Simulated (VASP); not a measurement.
LiBr:

```
Li Br
1.0
     0.00000    2.73955    2.73955
     2.73955    0.00000    2.73955
     2.73955    2.73955    0.00000
Li Br
1 1
Direct
  0.00000 0.00000 0.00000
  0.50000 0.50000 0.50000
```

Base run:

| Item | Value |
| --- | --- |
| Program | VASP 6.6.1 |
| Functional | PBE |
| Potentials or basis | VASP PAW PBE potentials, release 64 (Li_sv, Br) |
| Cutoff | 750 eV |
| k mesh | 6 × 6 × 6 |
| Occupations | methfessel-paxton, width 0.2 eV |
| Spin | no spin polarisation |

Its results: band gap on the k mesh 4.99 eV; pressure 0.4 GPa.

Q: The run is repeated on the same cell with these changes: k mesh from 6 × 6 × 6 to 2 × 2 × 2; occupations from methfessel-paxton, width 0.2 eV to gaussian, width 0.01 eV. What comes out?

A: Band gap on the k mesh 4.91 eV; pressure 5.8 GPa.

Caveats: some runs use coarse meshes.

Cost: of two timed runs behind this (PBE single point; inputs of 2 atoms), the shorter took 5.6 s of wall time and the longer 13 s, on one MPI rank of Intel Xeon Platinum 8375C (Ice Lake). The hosts were shared with other jobs.
